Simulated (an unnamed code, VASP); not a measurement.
**Two plane-wave programs on ZnO**

```xyz
4
Lattice="3.2190 0.0000 0.0000 -1.6095 2.7877 0.0000 0.0000 0.0000 5.1489" Properties=species:S:1:pos:R:3 pbc="T T T"
Zn    0.0000    1.8585    0.0000
Zn    1.6095    0.9292    2.5745
O     0.0000    1.8585    1.9648
O     1.6095    0.9292    4.5393
```

Alike in both runs: task single point; functional PBE; k mesh 8 × 8 × 5; occupations fermi-dirac, width 0.03 eV; no spin polarisation.

|  | VASP | unnamed code |
| --- | --- | --- |
| version | VASP 6.6.1 | unnamed code |
| potentials or method | VASP PAW PBE potentials, release 64 (Zn, O_h) | PAW, plane waves, scalar-relativistic |
| plane-wave cutoff (eV) | 1340 | 420 |
| valence electrons in the cell | 36 | 36 |

|  | VASP | unnamed code | unnamed code less VASP |
| --- | --- | --- | --- |
| pressure (GPa) | 10.7 | 9.6 | -1.05 |
| traceless stress, the component that is largest in VASP (GPa) | 0.50 | 0.50 | +0.009 |

The functional is the same, so the differences come from potentials, cutoffs and numerics.

How long it took:

- unnamed code: 1.4 s of wall time on 2 threads of an Arm Neoverse V2, started by `dft run input.yaml --threads 2 --pin off --max-ram 5120MiB --backend cpu --events-out ev --progress --plain --runs-dir out`.

Each run was timed once on a shared host, so it is rough. A run may also have computed things that aren't shown. The unnamed code was a development build.
